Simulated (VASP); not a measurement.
**Ba: electric field gradients with PBEsol**

Crystal: Ba.

```
Ba
1.0
    -2.47500    2.47500    2.50000
     2.47500   -2.47500    2.50000
     2.47500    2.47500   -2.50000
Ba
1
Direct
  0.00000 0.00000 0.00000
```

This cell differs from its parent crystal: equal xx and yy strain of -1 %.

- Program: VASP 6.6.1
- Task: electric field gradients
- Functional: PBEsol
- Potentials or basis: VASP PAW PBE potentials, release 64 (Ba_sv)
- Cutoff: 400 eV
- k mesh: 10 × 10 × 10
- Occupations: fermi-dirac, width 0.05 eV
- Spin: no spin polarisation
- Dipole correction: no
- Further INCAR settings: ALGO = Normal; EDIFF = 1e-08; NBANDS = 11

| Property | Result |
| --- | --- |
| Pressure | -0.4 GPa |
| Band gap on the k mesh | zero (bands 5 and 6 overlap by 0.92 eV) |
| Largest electric field gradient by atom | under 0.05 V/Å² on every atom |

Levels at points of the mesh, in eV from the Fermi level:
```
           k point  band 3  band 4  band 5  band 6  band 7  band 8
(0.00, 0.00, 0.00)  -13.71  -13.71   -2.77    1.84    1.84    1.90
(0.50, 0.00, 0.00)  -13.87  -13.71   -0.91    0.71    1.35    3.26
(0.50, 0.50, 0.00)  -13.87  -13.71   -0.90    0.64    1.38    3.35
(0.50, 0.50, 0.50)  -14.06  -14.06   -0.57   -0.55    4.42    4.53
```

Run time: 43 s on 1 thread of Intel Xeon 8481C (shared host), peak memory 0.18 GiB.

Caveat: the cell differs from its parent crystal (equal xx and yy strain of -1 %); the PAW data sets were made with another functional, which shifts forces and pressure a little; spin-orbit coupling is left out, which moves the levels of the heavy elements.
